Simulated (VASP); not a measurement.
# Ga (P6_3/mmc) in VASP: single point with PBE

Aim: the single point of Ga with PBE.

Program: VASP 6.6.1. These are calculated values, not measurements. Logs are shortened: lines on timing, memory, paths and dates and some standing lists are left out, and cuts for length are marked.

**1. The cell of the first run**

The structure is hexagonal, space group P6_3/mmc (No. 194). The conventional cell has a = 2.991 Å, b = 2.991 Å, c = 4.917 Å, α = 90.00°, β = 90.00°, γ = 120.00°. Within 3.9 Å of Ga (site symmetry -6m2) lie 12 Ga at 2.99 to 3.00 Å.

This isn't the form of Ga at room conditions, which is orthorhombic.

**2. Single point, PBE**

File INCAR:

```
SYSTEM = Ga
PREC = Accurate ; ENCUT = 500
EDIFF = 1E-6 ; ISMEAR = 0
SIGMA = 0.05 ; LREAL = .False.
LASPH = .True. ; NELM = 120
ALGO = Normal ; ISIF = 2
LWAVE = .False. ; LCHARG = .False.
GGA = PE ; NBANDS = 20
GGA_COMPAT = .False.
```

File KPOINTS:

```
regular mesh
0
Gamma
  16 16 8
  0 0 0
```

File POSCAR:

```
Ga
1.0
    2.9914029652      0.0000000000      0.0000000000
   -1.4957014826      2.5906309608      0.0000000000
    0.0000000000      0.0000000000      4.9167962507
Ga
2
Direct
    0.3333333333      0.6666666667      0.7500000000
    0.6666666667      0.3333333333      0.2500000000
```

Potentials or basis: VASP PAW PBE potentials, release 64 (Ga_d).

Command:

```console
$ cat potpaw_PBE.64/Ga_d/POTCAR > POTCAR
$ mpirun -np 1 vasp_std > vasp.out
```

OUTCAR:

```text
SYSTEM = Ga
   PREC = Accurate
   ENCUT = 500
   EDIFF = 1E-6
   ISMEAR = 0
   LREAL = .False.
   LASPH = .True.
   NELM = 120
   ISIF = 2
   GGA = PE

 ion  position               nearest neighbor table
   1  0.333  0.667  0.750-
   2  0.667  0.333  0.250-

  LATTYP: Found a hexagonal cell.
 ALAT       =     2.9914029652
 C/A-ratio  =     1.6436422334

  Lattice vectors:

 A1 = (   2.9914029652,   0.0000000000,   0.0000000000)
 A2 = (  -1.4957014826,   2.5906309608,   0.0000000000)
 A3 = (   0.0000000000,   0.0000000000,   4.9167962507)

Analysis of symmetry for initial positions (statically):
=====================================================================
 Subroutine PRICEL returns:
 Original cell was already a primitive cell.

 Routine SETGRP: Setting up the symmetry group for a
 hexagonal supercell.

 Subroutine GETGRP returns: Found 24 space group operations
 (whereof 12 operations were pure point group operations)
 out of a pool of 24 trial point group operations.

The static configuration has the point symmetry D_3d.
 The point group associated with its full space group is D_6h.

Analysis of symmetry for dynamics (positions and initial velocities):
=====================================================================
 Subroutine PRICEL returns:
 Original cell was already a primitive cell.

 Routine SETGRP: Setting up the symmetry group for a
 hexagonal supercell.

 Subroutine GETGRP returns: Found 24 space group operations
 (whereof 12 operations were pure point group operations)
 out of a pool of 24 trial point group operations.

The dynamic configuration has the point symmetry D_3d.
 The point group associated with its full space group is D_6h.

 Subroutine INISYM returns: Found 24 space group operations
 (whereof 12 operations are pure point group operations),
 and found     1 'primitive' translations

----------------------------------------------------------------------------------------

                                     Primitive cell

  volume of cell :      38.1033

  direct lattice vectors                    reciprocal lattice vectors
     2.991402965  0.000000000  0.000000000     0.334291305  0.193003175  0.000000000
    -1.495701483  2.590630961  0.000000000     0.000000000  0.386006349  0.000000000
     0.000000000  0.000000000  4.916796251     0.000000000  0.000000000  0.203384470

  length of vectors
     2.991402965  2.991402965  4.916796251     0.386006349  0.386006349  0.203384470

  position of ions in fractional coordinates (direct lattice)
     0.333333333  0.666666667  0.750000000
     0.666666667  0.333333333  0.250000000

  ion indices of the primitive-cell ions
   primitive index   ion index
                 1           1
                 2           2

----------------------------------------------------------------------------------------

 KPOINTS: regular mesh

Automatic generation of k-mesh.
 Grid dimensions read from file:
 generate k-points for:   16   16    8

 Generating k-lattice:

  Cartesian coordinates                     Fractional coordinates (reciprocal lattice)
     0.020893207  0.012062698  0.000000000     0.062500000  0.000000000  0.000000000
     0.000000000  0.024125397  0.000000000     0.000000000  0.062500000  0.000000000
     0.000000000  0.000000000  0.025423059     0.000000000  0.000000000  0.125000000

  Length of vectors
     0.024125397  0.024125397  0.025423059

  Shift w.r.t. Gamma in fractional coordinates (k-lattice)
     0.000000000  0.000000000  0.000000000

 Subroutine IBZKPT returns following result:
 ===========================================

 Found    150 irreducible k-points:

 Following reciprocal coordinates:
            Coordinates               Weight
  0.000000  0.000000  0.000000      1.000000
  0.062500  0.000000  0.000000      6.000000
  0.125000  0.000000  0.000000      6.000000
  0.187500 -0.000000  0.000000      6.000000
  0.250000  0.000000  0.000000      6.000000
  0.312500  0.000000  0.000000      6.000000
[... 16 lines left out ...]
  0.187500  0.187500  0.000000      6.000000
  0.250000  0.187500  0.000000     12.000000
 [... further k-points ...]
   k-points           NKPTS =    150   k-points in BZ     NKDIM =    150   number of bands    NBANDS=     20
   number of dos      NEDOS =    301   number of ions     NIONS =      2
   total plane-waves  NPLWV =  20736
   dimension x,y,z NGX =    24 NGY =   24 NGZ =   36
   dimension x,y,z NGXF=    48 NGYF=   48 NGZF=   72
   ions per type =               2
   NGX,Y,Z   is equivalent  to a cutoff of  13.34, 13.34, 12.17 a.u.
   NGXF,Y,Z  is equivalent  to a cutoff of  26.68, 26.68, 24.34 a.u.
 SYSTEM =  Ga
   PREC   = accura    normal or accurate (medium, high low for compatibility)
   ISTART =      0    job   : 0-new  1-cont  2-samecut
   ICHARG =      2    charge: 1-file 2-atom 10-const
   ISPIN  =      1    spin polarized calculation?
   LNONCOLLINEAR =      F non collinear calculations
   LSORBIT =      F    spin-orbit coupling
   LASPH  =      T    aspherical Exc in radial PAW
   ENCUT  =  500.0 eV  36.75 Ry    6.06 a.u.   5.45  5.45  8.96*2*pi/ulx,y,z
   NELM   =    120;   NELMIN=  2; NELMDL= -5     # of ELM steps
   EDIFF  = 0.1E-05   stopping-criterion for ELM
   LREAL  =      F    real-space projection
[... 7 lines left out ...]
   TEBEG  =    0.0;   TEEND  =   0.0 temperature during run
   PSTRESS=    0.0 pullay stress
   NELECT =      26.0000    total number of electrons
   NUPDOWN=      -1.0000    fix difference up-down
   EMIN   =  10.00;   EMAX   =-10.00  energy-range for DOS
   EFERMI =   0.00;   METHOD = LEGACY
   ISMEAR =     0;   SIGMA  =   0.05  broadening in eV -4-tet -1-fermi 0-gaus
   EFERMI_NEDOS =   21; number of points for ismear=-14 and -15
   IALGO  =     38    algorithm
   IMIX   =      4    mixing-type and parameters
     AMIX     =   0.40;   BMIX     =  1.00
     AMIX_MAG =   1.60;   BMIX_MAG =  1.00
  volume/ion in A,a.u.               =      19.05       128.57
  Fermi-wavevector in a.u.,A,eV,Ry     =   1.441269  2.723604 28.262789  2.077256
  Thomas-Fermi vector in A             =   2.559920
   LORBIT       =      0    0 simple, 1 ext, 2 COOP (PROOUT), +10 PAW based schemes
   GGA     = PE    functional components
   LHFCALC =     F    Hartree Fock is set to
   AEXX    =    0.0000 exact exchange contribution
   IVDW    =     0    specifies the selected vdW correction
   LEPSILON=     F    determine dielectric tensor
   LRPA    =     F    only Hartree local field effects (RPA)
 non-spin polarized calculation
 Gauss-broadening in eV      SIGMA  =   0.05
  energy-cutoff  :      500.00
  volume of cell :       38.10
 maximum number of plane-waves:       996
 NGX is ok and might be reduce to    24

 number of electron      26.0000029 magnetization

 Free energy of the ion-electron system (eV)
  ---------------------------------------------------
  ext. energy  EPLUGINS =         0.00000000
  ---------------------------------------------------
  free energy    TOTEN  =        -5.76337013 eV

  energy without entropy =       -5.76247681  energy(sigma->0) =       -5.76292347

 E-fermi :   5.4417     XC(G=0): -10.9725

 val. band max:        5.4343979484   @ k =   0.3750   0.0625   0.0000
 cond. band min:       5.4571656599   @ k =   0.3750   0.2500   0.3750
 fundamental gap:      0.0227677115
 Fermi energy:         5.4417072741

 k-point     1 :       0.0000    0.0000    0.0000
  band No.  band energies     occupation
      1      -9.4954      2.00000
      2      -9.4265      2.00000
      3      -9.4054      2.00000
      4      -9.4054      2.00000
      5      -9.3845      2.00000
      6      -9.3845      2.00000
[... 12 lines left out ...]
     19      19.3831      0.00000
     20      19.6151      0.00000

 k-point     2 :       0.0625    0.0000    0.0000
  band No.  band energies     occupation
      1      -9.4902      2.00000
      2      -9.4295      2.00000
      3      -9.4005      2.00000
      4      -9.3977      2.00000
      5      -9.3849      2.00000
      6      -9.3773      2.00000
[... 12 lines left out ...]
     19      19.5147      0.00000
     20      20.0424      0.00000

 k-point     3 :       0.1250    0.0000    0.0000
  band No.  band energies     occupation
      1      -9.4818      2.00000
      2      -9.4331      2.00000
      3      -9.3938      2.00000
      4      -9.3780      2.00000
      5      -9.3758      2.00000
      6      -9.3587      2.00000
[... 12 lines left out ...]
     19      17.9742      0.00000
     20      20.5247      0.00000

 k-point     4 :       0.1875   -0.0000    0.0000
  band No.  band energies     occupation
      1      -9.4892      2.00000
      2      -9.4234      2.00000
      3      -9.3971      2.00000
      4      -9.3812      2.00000
      5      -9.3653      2.00000
      6      -9.3519      2.00000
[... 12 lines left out ...]
     19      17.2491      0.00000
     20      19.6220      0.00000

 k-point     5 :       0.2500    0.0000    0.0000
  band No.  band energies     occupation
      1      -9.5097      2.00000
      2      -9.4229      2.00000
      3      -9.4110      2.00000
      4      -9.3845      2.00000
      5      -9.3792      2.00000
      6      -9.3180      2.00000
[... 12 lines left out ...]
     19      16.6351      0.00000
     20      19.2391      0.00000
[... 353 lines left out ...]
      6      -9.3307      2.00000
[... 12 lines left out ...]
     19      15.4654      0.00000
     20      17.0420      0.00000

 k-point    22 :       0.4375    0.1250    0.0000
  band No.  band energies     occupation
      1      -9.5360      2.00000
      2      -9.5018      2.00000
      3      -9.4330      2.00000
      4      -9.4081      2.00000
      5      -9.3436      2.00000
      6      -9.3243      2.00000
[... 12 lines left out ...]
     19      15.3712      0.00000
     20      16.9631      0.00000

 k-point    23 :       0.1875    0.1875    0.0000
  band No.  band energies     occupation
      1      -9.4612      2.00000
      2      -9.4588      2.00000
      3      -9.4453      2.00000
      4      -9.4003      2.00000
      5      -9.3546      2.00000
      6      -9.3243      2.00000
[... 12 lines left out ...]
     19      15.5963      0.00000
     20      19.7378      0.00000

 k-point    24 :       0.2500    0.1875    0.0000
  band No.  band energies     occupation
      1      -9.4768      2.00000
      2      -9.4723      2.00000
      3      -9.4366      2.00000
      4      -9.4045      2.00000
      5      -9.3446      2.00000
      6      -9.3244      2.00000
[... 12 lines left out ...]
     19      14.6300      0.00000
     20      19.6798      0.00000

 [... further k-points ...]
[... 5 lines left out ...]
  --------------------------------------------------------------------------------------
  -------------------------------------------------------------------------------------
  Total        0.0151010      0.0151010      0.0240861      0.0000000      0.0000000      0.0000000
  in kB        0.6349713      0.6349713      1.0127764      0.0000000      0.0000000      0.0000000
  external PRESSURE =       0.7609064 kB  Pullay stress =       0.0000000 kB

 VOLUME and BASIS-vectors are now :
 -----------------------------------------------------------------------------
  energy-cutoff  :      500.00
  volume of cell :       38.10
      direct lattice vectors                 reciprocal lattice vectors
     2.991402965  0.000000000  0.000000000     0.334291305  0.193003175  0.000000000
    -1.495701483  2.590630961  0.000000000     0.000000000  0.386006349  0.000000000
     0.000000000  0.000000000  4.916796251     0.000000000  0.000000000  0.203384470

 POSITION                                       TOTAL-FORCE (eV/Angst)
 -----------------------------------------------------------------------------------
     -0.00000      1.72709      3.68760        -0.000000     -0.000000      0.000000
      1.49570      0.86354      1.22920         0.000000      0.000000      0.000000
 -----------------------------------------------------------------------------------
    total drift:                               -0.000000      0.000000     -0.000000

  FREE ENERGIE OF THE ION-ELECTRON SYSTEM (eV)
  ---------------------------------------------------
  free  energy   TOTEN  =        -5.7633701291 eV

  energy  without entropy=       -5.7624768135  energy(sigma->0) =       -5.76292347
```

Wall time 49 s (1 thread of Intel Xeon 8481C, shared host); peak memory 0.21 GiB.

What came out:

```
Free energy            : -5.7634 eV
Pressure               : 0.1 GPa
Band gap on the k mesh : zero (bands 13 and 14 overlap by 7.35 eV)
```

The gap in the log of VASP goes by the Fermi energy; the results here count the filled bands.